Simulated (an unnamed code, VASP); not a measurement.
**Zn: VASP beside the unnamed code**

INCAR

```
SYSTEM = Zn
PREC     = Accurate       ! precision mode
ENCUT    = 520            ! plane-wave cutoff, eV
EDIFF    = 1E-6           ! SCF threshold, eV
ISMEAR   = -1             ! smearing method
SIGMA    = 0.1            ! smearing width, eV
LREAL    = .False.        ! projectors in reciprocal space
LASPH    = .True.         ! aspherical terms in the spheres
NELM     = 100            ! most SCF steps
ALGO     = Normal         ! electronic algorithm
ISIF     = 2              ! what is computed and relaxed
LWAVE    = .False.        ! write WAVECAR
LCHARG   = .True.         ! write CHGCAR
LELF     = .True.         ! ELF
LVHAR    = .True.       
NBANDS   = 32             ! bands
```

Contents of KPOINTS:

```
Automatic mesh
0
Gamma
  16 16 4
  0 0 0
```

File POSCAR:

```
Zn
1.0
    2.4598660054      0.0000000000      0.0000000000
   -1.2299330027      2.1303064506      0.0000000000
    0.0000000000      0.0000000000      9.1391464272
Zn
4
Direct
    0.0000000000      1.0000000000      0.0000000000
    0.0000000000      0.0000000000      0.5000000000
    0.3333333333      0.6666666667      0.2500000000
    0.6666666667      0.3333333333      0.7500000000
```

Input for the unnamed code:

```yaml
crystal:
  lattice:
    - [2.4598660054, 0.0, 0.0]
    - [-1.2299330027, 2.1303064506, 0.0]
    - [0.0, 0.0, 9.1391464272]
  atoms:
    - { symbol: Zn, position: [0.0, 1.0, 0.0] }
    - { symbol: Zn, position: [0.0, 0.0, 0.5] }
    - { symbol: Zn, position: [0.3333333333, 0.6666666667, 0.25] }
    - { symbol: Zn, position: [0.6666666667, 0.3333333333, 0.75] }
hamiltonian:
  xc: lda
  pseudopotentials:
    kind: paw
    paw:
      Zn: "pseudopotentials/Zn.paw"
basis:
  ecutwfc: 420
  fft_grid_basis: typed
kpoints:
  mp_grid: { grid: [16, 16, 4], shift: [0, 0, 0] }
magnetization:
  spin_polarized: false
scf:
  occupations: { method: fermi_dirac, width: 0.1 }
  lower_state_search: "off"
output:
  stress: true
  write_density: true
  write_potential: true
  elf: true
  volumetric_format: npy
```

Alike in both runs: task single point; functional LDA; k mesh 16 × 16 × 4; occupations fermi-dirac, width 0.1 eV; no spin polarisation.

```csv
,VASP,unnamed code
version,VASP 6.6.1,unnamed code
potentials or method,"VASP PAW LDA potentials, release 64 (Zn)","plane waves (420 eV) with PAW, scalar-relativistic"
plane-wave cutoff (eV),520,420
valence electrons in the cell,48,48
```

|  | VASP | unnamed code | unnamed code less VASP |
| --- | --- | --- | --- |
| pressure (GPa) | 19.5 | 18.4 | -1.12 |
| traceless stress, the component that is largest in VASP (GPa) | -5.42 | -5.11 | +0.303 |

The unnamed code warns that its potentials were made for another functional, while VASP's fit it. LDA's correlation is that of Perdew and Zunger in VASP and of Perdew and Wang (1992) in the unnamed code.

Run times:

- unnamed code: 3.6 s of wall time on 2 threads of an Intel Xeon 6975P-C (Granite Rapids), started by `dft run input.yaml --threads 2 --pin off --max-ram 5120MiB --backend cpu --events-out ev --progress --plain --runs-dir out`.

Each time is that of a single run on a host shared with other jobs, which can slow it. A run may also have computed things that aren't shown. The unnamed code was a development build.
